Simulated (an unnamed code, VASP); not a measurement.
**SrO: VASP beside the unnamed code**

The input POSCAR:

```
SrO
1.0
   -0.0256980000      2.5698000000      2.5698000000
    2.5698000000     -0.0256980000      2.5698000000
    2.5441020000      2.5441020000      0.0000000000
Sr O
1 1
Direct
    0.0000000000      0.0000000000      0.0000000000
    0.5000000000      0.5000000000      0.5000000000
```

INCAR.step1

```
ALGO = Normal ; EDIFF = 1E-4
ENCUT = 520 ; GGA = PE
ISMEAR = 0 ; LASPH = True
LCHARG = False ; LREAL = False
LWAVE = True ; NBANDS = 15
NELM = 100 ; PREC = Accurate
SIGMA = 0.05
```

The input INCAR.step2:

```
ALGO = Normal ; EDIFF = 1E-6
ENCUT = 520 ; ISIF = 2
ISMEAR = 0 ; ISTART = 1
LASPH = True ; LCHARG = False
LMIXTAU = True ; LREAL = False
LWAVE = False ; METAGGA = R2SCAN
NBANDS = 15 ; NELM = 100
PREC = Accurate ; SIGMA = 0.05
```

KPOINTS

```
k-points
0
Gamma
  8 8 8
```

Input for the unnamed code:

```yaml
crystal:
  lattice:
    - [-0.025698, 2.5698, 2.5698]
    - [2.5698, -0.025698, 2.5698]
    - [2.544102, 2.544102, 0.0]
  atoms:
    - { symbol: Sr, position: [0.0, 0.0, 0.0] }
    - { symbol: O, position: [0.5, 0.5, 0.5] }
basis:
  ecutwfc: 500
kpoints:
  mp_grid: { grid: [8, 8, 8] }
hamiltonian:
  xc: r2scan
scf:
  occupations: { method: gaussian, width: 0.05 }
output:
  forces: true
  stress: true
  eigenvalues: true
```

Change from the starting cell: strain -0.0200 x Voigt [0, 0, 0, 0, 0, 1], atoms carried along.

Alike in both runs: task single point; functional r2SCAN; k mesh 8 × 8 × 8; occupations gaussian, width 0.05 eV; no spin polarisation.

```csv
,VASP,unnamed code
version,VASP 6.6.1,unnamed code
potentials or method,"VASP PAW PBE potentials, release 64 (Sr_sv, O)","scalar-relativistic, plane waves, PAW"
plane-wave cutoff (eV),520,500
valence electrons in the cell,16,16
```

```tsv
	VASP	unnamed code	unnamed code less VASP
gap on the k mesh at the Fermi level (eV)	3.72	3.77	+0.053
least direct gap on the mesh (eV)	3.80	3.84	+0.041
pressure (GPa)	1.7	1.1	-0.55
traceless stress, the component that is largest in VASP (GPa)	1.10	1.11	+0.001
```

VASP's potentials were made for PBE, not for r2SCAN.

Time and hardware:

- unnamed code: 4.9 s of wall time on 1 thread of an Arm Neoverse V2, started by `dft run input.yaml --threads 1 --pin off --max-ram 2560MiB --backend cpu --events-out ev --progress --plain --runs-dir out`.

Each time is that of a single run on a host shared with other jobs, which can slow it. A time includes anything else that the run computed. The unnamed code was a development build.
